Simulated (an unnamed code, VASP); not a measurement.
**Ga3Se: VASP beside the unnamed code**

```
Ga Se
1.0
     1.86547    1.07703    6.95463
    -1.86547    1.07703    6.95463
     0.00000   -2.15406    6.95463
Ga Se
3 1
Direct
  0.75173 0.75173 0.75173
  0.24827 0.24827 0.24827
  0.00000 0.00000 0.00000
  0.50000 0.50000 0.50000
```

Alike in both runs: functional PBE; k mesh 12 × 12 × 12; occupations fermi-dirac, width 0.15 eV; no spin polarisation.

The unnamed code relaxed the structure, and its values are those at the end. VASP's run is a single point on that final structure, the one shown.

```csv
,VASP,unnamed code
version,VASP 6.6.1,unnamed code
potentials or method,"VASP PAW PBE potentials, release 64 (Ga_d, Se)","scalar-relativistic, plane waves, PAW"
plane-wave cutoff (eV),500,420
valence electrons in the cell,45,55
```

The unnamed code gave:

```
gap on the k mesh at the Fermi level (eV) : none
pressure (GPa)                            : 0.0
```

**Question.** What did VASP give for the same quantities?

**Answer.** gap on the k mesh at the Fermi level (eV): none; pressure (GPa): 0.1.

A gap of «none» marks a metal or a gap that the smearing closes. VASP's potentials hold 45 valence electrons a cell and the unnamed code's 55, so a difference there can come from the potentials and not from the codes.

Time and hardware:

- unnamed code: 114 s of wall time on 1 thread of an Arm Neoverse V2, started by `dft run input.yaml --threads 1 --pin off --max-ram 2560MiB --backend cpu --events-out ev --progress --plain --runs-dir out`.

Each run was timed once on a shared host, so it is rough. The unnamed code's time covers its whole relaxation, of 5 steps. The unnamed code was a development build.
